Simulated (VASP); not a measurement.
A run of VASP 6.6.1 is set up as follows.

Contents of INCAR:

```
SYSTEM = AlN
ALGO = Normal
EDIFF = 1E-6
ENCUT = 600
GGA = PE
GGA_COMPAT = .FALSE.
ISIF = 2
ISMEAR = 0
LASPH = .TRUE.
LCHARG = .FALSE.
LREAL = .FALSE.
LWAVE = .FALSE.
NBANDS = 16
NELM = 120
PREC = Accurate
SIGMA = 0.01
```

File KPOINTS:

```
k-points
0
G
  4 4 4
  0 0 0
```

File POSCAR:

```
AlN
1.0
    3.1648866309      0.0000000000      0.0000000000
    0.0000000000      4.4758255968      0.0000000000
    0.0000000000      0.0000000000      3.0912713701
Al N
2 2
Direct
    0.0000000000     -0.0013718303      0.0000000000
    0.5000000000      0.4986281697      0.5000000000
    0.0000000000      0.2513718303      0.5000000000
    0.5000000000      0.7513718303      0.0000000000
```

Potentials or basis: VASP PAW PBE potentials, release 64 (Al, N).

Launch:

```console
$ cat potpaw_PBE.64/Al/POTCAR potpaw_PBE.64/N/POTCAR > POTCAR
$ mpirun -np 1 vasp_std > vasp.out
```

(1) What does it give for the band gap on the k mesh?

(2) What does it give for the pressure?

Answers

(1) 3.15 eV.

(2) -5.1 GPa.

Caveat: the k points lie up to 0.51 Å⁻¹ apart.

Cost: the PBE single point behind this (4 atoms in its input) took 43 s of wall time on one MPI rank of Intel Xeon 8481C. The host was shared with other jobs.
